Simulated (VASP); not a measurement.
Wanted: the native input for a VASP 6.6.1 run.

```yaml
Task: single point
Functional: LDA
Potentials_or_basis: VASP PAW LDA potentials, release 64 (Zn, Se)
Cutoff: 500 eV
k_mesh: 11 × 11 × 11
Occupations: fermi-dirac, width 0.08 eV
Spin: no spin polarisation
Dipole_correction: no
Further_INCAR_settings: ALGO = Normal; EDIFF = 1e-06; NBANDS = 16
```

The structure of ZnSe (zincblende type) lies in POSCAR:

```
ZnSe
1.0
    0.0000000000      2.3990942517      2.3990942517
    2.3990942517      0.0000000000      2.3990942517
    2.3990942517      2.3990942517      0.0000000000
Zn Se
1 1
Direct
    0.0000000000      0.0000000000      0.0000000000
    0.2500000000      0.2500000000      0.2500000000
```

These files were run (other wordings do the same):

INCAR

```
PREC = Accurate
ENCUT = 500
EDIFF = 1E-6
ISMEAR = -1
SIGMA = 0.08
LREAL = False
LASPH = True
NELM = 120
ALGO = Normal
ISIF = 2
LWAVE = False
LCHARG = False
NBANDS = 16
GGA_COMPAT = False
```

KPOINTS

```
regular mesh
0
Gamma
  11 11 11
```

Potentials or basis: VASP PAW LDA potentials, release 64 (Zn, Se).

Launch:

```console
$ cat potpaw_LDA.64/Zn/POTCAR potpaw_LDA.64/Se/POTCAR > POTCAR
$ mpirun -np 1 vasp_std > vasp.out
```

It gave:

The pressure is 90.0 GPa. The band gap on the k mesh is 1.32 eV (least direct gap 3.40 eV).

Caveat: the cell stands under pressure; an odd mesh through Γ misses points on the zone boundary, where band edges can lie.

Run time: 48 s on 1 thread of Intel Xeon 8259CL, with other jobs on the host, peak memory 0.15 GiB.
